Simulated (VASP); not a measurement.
Set up this calculation in VASP 6.6.1, as the native input.

| Property | Result |
| --- | --- |
| Task | single point |
| Functional | LDA |
| Potentials or basis | VASP PAW LDA potentials, release 64 (Ga_d, P) |
| Cutoff | 500 eV |
| k mesh | 9 × 9 × 9 |
| Occupations | gaussian, width 0.02 eV |
| Spin | no spin polarisation |
| Dipole correction | no |
| Further INCAR settings | ALGO = Normal; EDIFF = 1e-06; NBANDS = 16 |

The structure of GaP (lda) lies in POSCAR:

```
GaP
1.0
    0.0423602005      2.7283841611      2.7283841611
    2.7283841611      0.0423602005      2.7283841611
    2.7283841611      2.7283841611      0.0423602005
Ga P
1 1
Direct
    0.0010092067      0.0010092067      0.0010092067
    0.2489907933      0.2489907933      0.2489907933
```

This cell differs from its parent crystal: strained cell.

One way to write it, as run:

INCAR

```
PREC = Accurate
ENCUT = 500
EDIFF = 1E-6
ISMEAR = 0
SIGMA = 0.02
LREAL = False
LASPH = True
NELM = 120
ALGO = Normal
ISIF = 2
LWAVE = False
LCHARG = True
GGA = CA
LELF = True
LVHAR = True
NBANDS = 16
GGA_COMPAT = False
```

KPOINTS

```
regular mesh
0
Gamma
  9 9 9
```

Potentials or basis: VASP PAW LDA potentials, release 64 (Ga_d, P).

The run is started by

```bash
$ cat potpaw_LDA.64/Ga_d/POTCAR potpaw_LDA.64/P/POTCAR > POTCAR
$ mpirun -np 1 vasp_std > vasp.out
```

It gave:

```json
{
 "Pressure": "-1.0 GPa",
 "Largest force": "0.003 eV/Å",
 "Band gap on the k mesh": "1.31 eV, indirect (least direct gap 1.71 eV)"
}
```

Caveat: the cell differs from its parent crystal (strained cell).

Wall time 68 s on 1 thread of Intel Xeon 8259CL, with other jobs on the host, peak memory 0.17 GiB.
